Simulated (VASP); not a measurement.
Wanted: the native input for a VASP 6.6.1 run.

- Task: single point
- Functional: PBE
- Potentials or basis: VASP PAW PBE potentials, release 64 (Cs_sv, Cl)
- Cutoff: 500 eV
- k mesh: 6 × 6 × 6
- Occupations: gaussian, width 0.05 eV
- Spin: no spin polarisation
- Dipole correction: no
- Further INCAR settings: ALGO = Normal; EDIFF = 1e-06; NBANDS = 15

The structure of CsCl lies in POSCAR:

```
CsCl
1.0
    3.9168500000      0.0000000000      0.0000000000
    0.0000000000      3.9168500000      0.0000000000
    0.0000000000      0.0000000000      4.1230000000
Cs Cl
1 1
Direct
    0.0000000000      0.0000000000      0.0000000000
    0.5000000000      0.5000000000      0.5000000000
```

This cell differs from its parent crystal: strain -0.050 along x and y, +0.000 along z.

One way to write it, as run:

INCAR

```
SYSTEM = CsCl
ALGO = Normal ; EDIFF = 1E-6
ENCUT = 500 ; GGA = PE
GGA_COMPAT = .False. ; ISIF = 2
ISMEAR = 0 ; LASPH = .True.
LCHARG = .True. ; LELF = .True.
LREAL = .False. ; LVHAR = .True.
LWAVE = .False. ; NBANDS = 15
NELM = 120 ; PREC = Accurate
SIGMA = 0.05
```

KPOINTS

```
k-points
0
Gamma
  6 6 6
  0 0 0
```

Potentials or basis: VASP PAW PBE potentials, release 64 (Cs_sv, Cl).

Command:

```sh
$ cat potpaw_PBE.64/Cs_sv/POTCAR potpaw_PBE.64/Cl/POTCAR > POTCAR
$ mpirun -np 1 vasp_std > vasp.out
```

Results of the run:

```
Pressure               : 3.6 GPa
Band gap on the k mesh : 5.12 eV, direct
```

Caveat: the cell differs from its parent crystal (strain -0.050 along x and y, +0.000 along z); spin-orbit coupling is left out, which moves the levels of the heavy elements.

Run time: 51 s on 1 thread of Intel Xeon 8259CL, on a shared host, peak memory 0.18 GiB.
